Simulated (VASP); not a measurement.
## MgCd2O3: relaxation of cell and atoms with PBE

Crystal: MgCd2O3.

```
CELL_PARAMETERS angstrom
2.66511 1.53870 4.18833
-2.66511 1.53870 4.18833
0.00000 -3.07741 4.18833
ATOMIC_POSITIONS crystal
Mg 0.50000 0.50000 0.50000
Cd 0.12676 0.12676 0.12676
Cd 0.87324 0.87324 0.87324
O 0.00000 0.50000 0.50000
O 0.50000 0.00000 0.50000
O 0.50000 0.50000 0.00000
```

The cell was generated, and may not be a known phase.

```yaml
Program: VASP 6.6.1
Task: relaxation of cell and atoms
Functional: PBE
Potentials_or_basis: VASP PAW PBE potentials, release 64 (Mg, Cd, O)
Cutoff: 600 eV
k_mesh: 3 × 3 × 3
Occupations: gaussian, width 0.15 eV
Spin: no spin polarisation
Dipole_correction: no
Further_INCAR_settings: ALGO = Normal; EDIFF = 1e-07; IBRION = 2; EDIFFG = -0.08; NSW = 36; ISIF = 3
```

| Property | Result |
| --- | --- |
| Relaxed volume | 13.55 Å³/atom |
| Relaxed cell | a = 4.363 Å, b = 4.363 Å, c = 4.363 Å, α = 82.83°, β = 82.83°, γ = 82.83° |
| Space group after relaxing (to 0.1 Å) | R-3m (No. 166) |
| Pressure after relaxing | -0.2 GPa |
| Largest force after relaxing | 0.028 eV/Å |
| Band gap on the k mesh | zero (bands 22 and 23 overlap by 0.29 eV) |

Forces in eV/Å, atoms in the order of the input:
```
Mg   0.000  0.000  0.000
Cd   0.000  0.000  0.028
Cd   0.000  0.000 -0.028
O    0.000  0.000  0.000
O    0.000  0.000  0.000
O    0.000  0.000  0.000
```

Stress tensor (GPa, compression positive):
```
-0.40  0.00  0.00
 0.00 -0.40  0.00
 0.00  0.00  0.29
```

Final structure:
```
Mg Cd O
1.0
     2.88636    1.66644    2.81615
    -2.88636    1.66644    2.81615
     0.00000   -3.33288    2.81615
Mg Cd O
1 2 3
Direct
  0.50000 0.50000 0.50000
  0.16177 0.16177 0.16177
  0.83823 0.83823 0.83823
  0.00000 0.50000 0.50000
  0.50000 0.00000 0.50000
  0.50000 0.50000 0.00000
```

Levels at points of the mesh, in eV from the Fermi level:
```
           k point  band 18  band 19  band 20  band 21  band 22  band 23  band 24  band 25  band 26
(0.00, 0.00, 0.00)    -1.45    -0.91    -0.91    -0.50    -0.43    -0.43     5.83     5.83     6.49
```

Run time: 7.4 min on 1 thread of Intel Xeon 8481C, on a shared host, peak memory 0.29 GiB.

Caveat: the k points lie up to 0.49 Å⁻¹ apart in the final cell; the volume moved by over 15 % at a fixed basis, so the end points are rough; semilocal functionals underestimate gaps, and a narrow one can read as zero.
